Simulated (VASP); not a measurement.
HoF2: single point with PBE

Crystal: HoF2.

```xyz
3
Lattice="3.7498 0.0000 0.0000 0.0000 3.7498 0.0000 0.0000 0.0000 3.0034" Properties=species:S:1:pos:R:3 pbc="T T T"
Ho    0.0000    0.0000    1.5017
F     0.0000    1.8749    0.0000
F     1.8749    0.0000    0.0000
```

The cell was generated, and may not be a known phase.

```yaml
Program: VASP 6.6.1
Task: single point
Functional: PBE
Potentials_or_basis: VASP PAW PBE potentials, release 64 (Ho_3, F), 4f in core
Cutoff: 600 eV
k_mesh: 12 × 12 × 16
Occupations: gaussian, width 0.1 eV
Spin: no spin polarisation
```

```json
{"Pressure": "0.2 GPa", "Band gap on the k mesh": "zero (an odd number of electrons rules out a gap without spin polarisation)"}
```

Stress tensor (GPa, compression positive):
```
-0.07  0.00  0.00
 0.00 -0.07  0.00
 0.00  0.00  0.81
```

Levels at points of the mesh, in eV from the Fermi level:
| k point | band 8 | band 9 | band 10 | band 11 | band 12 | band 13 | band 14 | band 15 |
| --- | --- | --- | --- | --- | --- | --- | --- | --- |
| (0.00, 0.00, 0.00) | -8.36 | -8.15 | -7.60 | -7.60 | -2.67 | -0.96 | 0.74 | 1.78 |
| (0.50, 0.00, 0.00) | -8.65 | -8.50 | -8.45 | -8.24 | -1.12 | 0.84 | 1.71 | 2.33 |
| (0.50, 0.50, 0.00) | -8.76 | -8.76 | -8.35 | -7.06 | 0.11 | 0.64 | 4.79 | 5.35 |
| (0.00, 0.00, 0.50) | -10.33 | -9.89 | -7.54 | -7.54 | 1.66 | 2.76 | 3.57 | 4.34 |
| (0.50, 0.00, 0.50) | -9.00 | -8.61 | -8.33 | -8.06 | 1.31 | 1.75 | 3.19 | 3.78 |
| (0.50, 0.50, 0.50) | -8.94 | -8.94 | -7.94 | -6.97 | -1.12 | 1.26 | 1.26 | 3.36 |

Wall time 74 s on 1 thread of Intel(R) Xeon(R) 6975P-C (Granite Rapids) (shared host), peak memory 0.33 GiB.

Caveat: spin-orbit coupling is left out, which moves the levels of the heavy elements; the 4f electrons are frozen in the core, so they carry no moment and show no levels; an odd number of electrons without spin polarisation forces a metal; a magnetic or distorted state may lie lower; the run has no spin polarisation. With open d or f shells a metallic result of PBE can be an artefact of self-interaction; +U or a hybrid may open a gap.
